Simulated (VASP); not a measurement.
# PtSeS: single point with PBE

System: PtSeS, a slab with vacuum.

```
CELL_PARAMETERS angstrom
3.61956 0.00000 0.00000
-1.80978 3.13463 0.00000
0.00000 0.00000 29.87351
ATOMIC_POSITIONS crystal
Pt 0.00000 0.00000 0.30266
S 0.33333 0.66667 0.34345
Se 0.66667 0.33333 0.25770
```

- Program: VASP 6.6.1
- Task: single point
- Functional: PBE
- Potentials or basis: VASP PAW PBE potentials, release 64 (Pt, S, Se)
- Cutoff: 400 eV
- k mesh: 6 × 6 × 1
- Occupations: gaussian, width 0.01 eV
- Spin: no spin polarisation
- Dipole correction: yes
- Further INCAR settings: ALGO = Normal; EDIFF = 1e-06; NBANDS = 18; NELMDL = -8

| Property | Result |
| --- | --- |
| Largest force | 0.189 eV/Å |
| Band gap on the k mesh | 1.73 eV (least direct gap 1.85 eV) |

Forces on the atoms (eV/Å):
```
Pt   0.000  0.000  0.121
S    0.000  0.000  0.067
Se   0.000  0.000 -0.189
```

Levels at points of the mesh, in eV from the valence-band top:
| k point | band 9 | band 10 | band 11 | band 12 | band 13 | band 14 |
| --- | --- | --- | --- | --- | --- | --- |
| (0.00, 0.00, 0.00) | -0.59 | -0.09 | -0.09 | 3.13 | 3.13 | 4.81 |
| (0.50, 0.00, 0.00) | -1.86 | -1.85 | -1.39 | 2.63 | 2.87 | 5.07 |

Wall time 45 s on 1 thread of Intel Xeon 8481C (shared host), peak memory 0.33 GiB.

Caveat: spin-orbit coupling is left out, which moves the levels of the heavy elements.
